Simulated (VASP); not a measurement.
Here is a VASP 6.6.1 calculation.

File INCAR:

```
PREC = Accurate
ENCUT = 520
EDIFF = 1E-7
ISMEAR = 0
SIGMA = 0.1
LREAL = False
LASPH = True
NELM = 100
ALGO = Normal
ISIF = 2
LWAVE = False
LCHARG = False
GGA = PE
NBANDS = 14
```

File KPOINTS:

```
regular mesh
0
Gamma
  18 18 18
```

Contents of POSCAR:

```
ScAl
1.0
    0.0000000000      2.8297428235      2.8297428235
    2.8297428235      0.0000000000      2.8297428235
    2.8297428235      2.8297428235      0.0000000000
Sc Al
1 1
Direct
    0.5000000000      0.5000000000      0.5000000000
    0.0000000000      0.0000000000      0.0000000000
```

Potentials or basis: VASP PAW PBE potentials, release 64 (Sc_sv, Al).

The run is started by

```console
$ cat potpaw_PBE.64/Sc_sv/POTCAR potpaw_PBE.64/Al/POTCAR > POTCAR
$ mpirun -np 1 vasp_std > vasp.out
```

Problem. Estimate the pressure.

Solution. 0.0 GPa.

Problem. Predict the band gap on the k mesh.

Solution. Zero (bands 7 and 8 overlap by 1.61 eV).

Run time: a run of the PBE single point behind this (2 atoms in its input) took 1.7 min of wall time on one MPI rank of Intel Xeon Platinum 8488C (Sapphire Rapids). The host was shared, so the time is rough.
